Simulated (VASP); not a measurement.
# Nb in VASP: notebook, part 2 of 2

VASP 6.6.1.

### 4 Single point, PBE

This run uses another cell than the first one, of 113.41 Å³/atom, 1.492 times its volume.

The input, INCAR:

```
SYSTEM = Nb
  PREC = Accurate
  ENCUT = 520
  EDIFF = 1E-6
  ISMEAR = -1
  SIGMA = 0.08
  LREAL = .False.
  LASPH = .True.
  NELM = 80
  ALGO = Normal
  ISIF = 2
  LWAVE = .False.
  LCHARG = .False.
  LDIPOL = .True.
  IDIPOL = 3
  DIPOL = 0.5 0.5 0.500
  GGA = PE
  NBANDS = 26
```

The input, KPOINTS:

```
regular mesh
0
Gamma
  9 9 1
  0 0 0
```

The input, POSCAR:

```
Nb
1.0
    4.6833292383      0.0000000000      0.0000000000
   -2.3416646191      4.0558820946      0.0000000000
    0.0000000000      0.0000000000     17.9120000000
Nb
3
Direct
    0.1666666667      0.3333333333      0.4718290139
    0.5000000000      1.0000000000      0.4999999986
    0.8333333333      0.6666666667      0.5281709873
```

Potentials or basis: VASP PAW PBE potentials, release 64 (Nb_sv).

On the command line:

```
> cat potpaw_PBE.64/Nb_sv/POTCAR > POTCAR
> mpirun -np 1 vasp_std > vasp.out
```

OUTCAR:

```text
SYSTEM = Nb
   PREC = Accurate
   ENCUT = 520
   EDIFF = 1E-6
   ISMEAR = -1
   LREAL = .False.
   LASPH = .True.
   NELM = 80
   ISIF = 2
   GGA = PE

 ion  position               nearest neighbor table
   1  0.167  0.333  0.472-   2 2.75   2 2.75   2 2.75   3 2.89   3 2.89   3 2.89
   2  0.500  0.000  0.500-   1 2.75   1 2.75   1 2.75   3 2.75   3 2.75   3 2.75
   3  0.833  0.667  0.528-   2 2.75   2 2.75   2 2.75   1 2.89   1 2.89   1 2.89

  LATTYP: Found a hexagonal cell.
 ALAT       =     4.6833292383
 C/A-ratio  =     3.8246296787

  Lattice vectors:

 A1 = (   4.6833292383,   0.0000000000,   0.0000000000)
[... 534 lines left out ...]
  -------------------------------------------------------------------------------------
  Total       -5.3589034     -5.3589034     -0.0497082     -0.0000000      0.0000000      0.0000000
  in kB      -25.2349484    -25.2349484     -0.2340749     -0.0000000      0.0000000      0.0000000
  external PRESSURE =     -16.9013239 kB  Pullay stress =       0.0000000 kB

 VOLUME and BASIS-vectors are now :
 -----------------------------------------------------------------------------
  energy-cutoff  :      520.00
  volume of cell :      340.24
      direct lattice vectors                 reciprocal lattice vectors
     4.683329238  0.000000000  0.000000000     0.213523318  0.123277745  0.000000000
    -2.341664619  4.055882095  0.000000000     0.000000000  0.246555491  0.000000000
     0.000000000  0.000000000 17.912000000     0.000000000  0.000000000  0.055828495

 POSITION                                       TOTAL-FORCE (eV/Angst)
 -----------------------------------------------------------------------------------
      0.00000      1.35196      8.45140        -0.000000      0.000000      0.010997
      2.34166      0.00000      8.95600         0.000000      0.000000      0.000000
      2.34166      2.70392      9.46060         0.000000     -0.000000     -0.010997
 -----------------------------------------------------------------------------------
    total drift:                               -0.000000      0.000000      0.000090

  FREE ENERGIE OF THE ION-ELECTRON SYSTEM (eV)
  ---------------------------------------------------
  free  energy   TOTEN  =       -24.5867875497 eV

  energy  without entropy=      -24.5049408222  energy(sigma->0) =      -24.54586419

 vacuum level on the upper side and lower side of the slab         2.484         2.484
```

OSZICAR:

```text
N       E                     dE             d eps       ncg     rms          rms(c)
DAV:   1     0.267132874220E+03    0.26713E+03   -0.21194E+04   984   0.119E+03
DAV:   2     0.146307310101E+02   -0.25250E+03   -0.24643E+03   866   0.390E+02
DAV:   3    -0.231406266180E+02   -0.37771E+02   -0.37195E+02  1094   0.893E+01
DAV:   4    -0.263685574310E+02   -0.32279E+01   -0.31660E+01  1014   0.286E+01
[... 14 lines left out ...]
DAV:  19    -0.245867439079E+02   -0.44075E-04   -0.42465E-06   720   0.544E-03    0.103E-03
DAV:  20    -0.245867743577E+02   -0.30450E-04   -0.32564E-06   664   0.428E-03    0.558E-04
DAV:  21    -0.245867842945E+02   -0.99368E-05   -0.10028E-06   640   0.312E-03    0.288E-04
DAV:  22    -0.245867867815E+02   -0.24870E-05   -0.22664E-07   520   0.198E-03    0.210E-04
DAV:  23    -0.245867875497E+02   -0.76818E-06   -0.98179E-08   504   0.157E-03
   1 F= -.24586788E+02 E0= -.24545864E+02  d E =-.818467E-01
```

Wall time 1.8 min (1 thread of Intel Xeon 6975P-C (Granite Rapids), shared host); peak memory 0.45 GiB.

What came out:

```yaml
Free_energy: -24.5868 eV
Largest_force: 0.011 eV/Å
```

Forces on the atoms (eV/Å):
```
Nb   0.000  0.000  0.011
Nb   0.000  0.000  0.000
Nb   0.000  0.000 -0.011
```

### 5 Single point, PBE

This run uses another cell than the first one, of 113.41 Å³/atom, 1.492 times its volume.

The input, INCAR:

```
PREC = Accurate ; ENCUT = 520
EDIFF = 1E-6 ; ISMEAR = -1
SIGMA = 0.08 ; LREAL = F
LASPH = T ; NELM = 80
ALGO = Normal ; ISIF = 2
LWAVE = F ; LCHARG = T
LDIPOL = T ; IDIPOL = 3
DIPOL = 0.5 0.5 0.500 ; GGA = PE
LELF = T ; LVHAR = T
LVACPOTAV = T ; NBANDS = 26
```

The input, KPOINTS:

```
Automatic mesh
0
Gamma
  9 9 1
```

POSCAR is that of step 4.

Potentials or basis: VASP PAW PBE potentials, release 64 (Nb_sv).

On the command line:

```
> cat potpaw_PBE.64/Nb_sv/POTCAR > POTCAR
> mpirun -np 1 vasp_std > vasp.out
```

OUTCAR:

```text
PREC = Accurate
   ENCUT = 520
   EDIFF = 1E-6
   ISMEAR = -1
   LREAL = F
   LASPH = T
   NELM = 80
   ISIF = 2
   GGA = PE

 ion  position               nearest neighbor table
   1  0.167  0.333  0.472-   2 2.75   2 2.75   2 2.75   3 2.89   3 2.89   3 2.89
   2  0.500  0.000  0.500-   1 2.75   1 2.75   1 2.75   3 2.75   3 2.75   3 2.75
   3  0.833  0.667  0.528-   2 2.75   2 2.75   2 2.75   1 2.89   1 2.89   1 2.89

  LATTYP: Found a hexagonal cell.
 ALAT       =     4.6833292383
 C/A-ratio  =     3.8246296787

  Lattice vectors:

 A1 = (   4.6833292383,   0.0000000000,   0.0000000000)
 A2 = (  -2.3416646191,   4.0558820946,   0.0000000000)
 A3 = (   0.0000000000,   0.0000000000,  17.9120000000)

Analysis of symmetry for initial positions (statically):
=====================================================================
 Subroutine PRICEL returns:
 Original cell was already a primitive cell.

 Routine SETGRP: Setting up the symmetry group for a
 hexagonal supercell.

 Subroutine GETGRP returns: Found 12 space group operations
 (whereof  4 operations were pure point group operations)
[... 158 lines left out ...]

 E-fermi :  -1.5848     XC(G=0):  -3.1165

 val. band max:       -1.6080974162   @ k =   0.2222   0.2222   0.0000
 cond. band min:      -1.5174688120   @ k =   0.2222   0.1111   0.0000
 fundamental gap:      0.0906286043
 Fermi energy:        -1.5848129418

 k-point     1 :       0.0000    0.0000    0.0000
  band No.  band energies     occupation
      1     -56.3611      2.00000
      2     -56.1273      2.00000
      3     -55.9674      2.00000
      4     -32.6460      2.00000
      5     -32.6460      2.00000
      6     -32.4719      2.00000
[... 337 lines left out ...]
     25       0.9910      0.00000
     26       1.0683      0.00000

------------------------ aborting loop because EDIFF is reached ----------------------------------------

  FORCE on cell =-STRESS in cart. coord.  units (eV):
  Direction    XX          YY          ZZ          XY          YZ          ZX
  --------------------------------------------------------------------------------------
  -------------------------------------------------------------------------------------
  Total       -5.3589034     -5.3589034     -0.0497082     -0.0000000      0.0000000      0.0000000
  in kB      -25.2349484    -25.2349484     -0.2340749     -0.0000000      0.0000000      0.0000000
  external PRESSURE =     -16.9013239 kB  Pullay stress =       0.0000000 kB

 VOLUME and BASIS-vectors are now :
 -----------------------------------------------------------------------------
  energy-cutoff  :      520.00
  volume of cell :      340.24
      direct lattice vectors                 reciprocal lattice vectors
     4.683329238  0.000000000  0.000000000     0.213523318  0.123277745  0.000000000
    -2.341664619  4.055882095  0.000000000     0.000000000  0.246555491  0.000000000
     0.000000000  0.000000000 17.912000000     0.000000000  0.000000000  0.055828495

 POSITION                                       TOTAL-FORCE (eV/Angst)
 -----------------------------------------------------------------------------------
      0.00000      1.35196      8.45140        -0.000000      0.000000      0.010997
      2.34166      0.00000      8.95600         0.000000      0.000000      0.000000
      2.34166      2.70392      9.46060         0.000000     -0.000000     -0.010997
 -----------------------------------------------------------------------------------
    total drift:                               -0.000000      0.000000      0.000090

  FREE ENERGIE OF THE ION-ELECTRON SYSTEM (eV)
  ---------------------------------------------------
  free  energy   TOTEN  =       -24.5867875497 eV

  energy  without entropy=      -24.5049408222  energy(sigma->0) =      -24.54586419

 vacuum level on the upper side and lower side of the slab         2.581         2.581
```

Wall time 1.8 min (1 thread of Intel Xeon 6975P-C (Granite Rapids), shared host); peak memory 0.45 GiB.

Results:

```yaml
Free_energy: -24.5868 eV
Largest_force: 0.011 eV/Å
```

Forces in eV/Å, atoms in the order of the input:
```
Nb   0.000  0.000  0.011
Nb   0.000  0.000  0.000
Nb   0.000  0.000 -0.011
```

Levels at points of the mesh, in eV from the Fermi level:
```csv
k point,band 17,band 18,band 19,band 20,band 21,band 22
"(0.00, 0.00, 0.00)",-0.83,-0.54,-0.48,0.10,0.10,1.03
```

### 6 Single point, PBE

This run uses another cell than the first one, of 113.41 Å³/atom, 1.492 times its volume.

The input, INCAR:

```
SYSTEM = Nb
PREC = Accurate
ENCUT = 520
EDIFF = 1E-6
ISMEAR = -1
SIGMA = 0.08
LREAL = .FALSE.
LASPH = .TRUE.
NELM = 60
ALGO = Normal
ISIF = 2
LWAVE = .FALSE.
LCHARG = .TRUE.
GGA = PE
LELF = .TRUE.
LVHAR = .TRUE.
NBANDS = 26
```

The input, KPOINTS:

```
regular mesh
0
G
  9 9 1
  0 0 0
```

POSCAR is that of step 5.

Potentials or basis: VASP PAW PBE potentials, release 64 (Nb_sv).

On the command line:

```
> cat potpaw_PBE.64/Nb_sv/POTCAR > POTCAR
> mpirun -np 1 vasp_std > vasp.out
```

Wall time 1.7 min (1 thread of Intel Xeon 6975P-C (Granite Rapids), shared host); peak memory 0.45 GiB.

The run converged. Its results:

| Quantity | Value |
| --- | --- |
| Free energy | -24.5868 eV |
| Largest force | 0.011 eV/Å |

Forces in eV/Å, atoms in the order of the input:
```
Nb   0.000  0.000  0.011
Nb   0.000  0.000  0.000
Nb   0.000  0.000 -0.011
```

Levels at points of the mesh, in eV from the Fermi level:
```tsv
k point	band 17	band 18	band 19	band 20	band 21	band 22
(0.00, 0.00, 0.00)	-0.83	-0.54	-0.48	0.10	0.10	1.03
```

### 7 Summary

```tsv
cell	dipole correction	gap on the mesh (eV)	largest force (eV/Å)
a = 4.683, b = 4.683, c = 12.009 Å, angles 90.0, 90.0, 120.0°, 3 atoms	yes	none	0.01
a = 4.683, b = 4.683, c = 17.912 Å, angles 90.0, 90.0, 120.0°, 3 atoms	yes	none	0.01
a = 4.683, b = 4.683, c = 17.912 Å, angles 90.0, 90.0, 120.0°, 3 atoms	no	none	0.01
```

Alike in all rows: task single point; level PBE; potentials or basis VASP PAW PBE potentials, release 64 (Nb_sv); no spin polarisation; k mesh 9 × 9 × 1; cutoff (eV) 520; smearing fermi-dirac 0.08 eV.

Absolute energies hang on the potentials; compare differences alone.
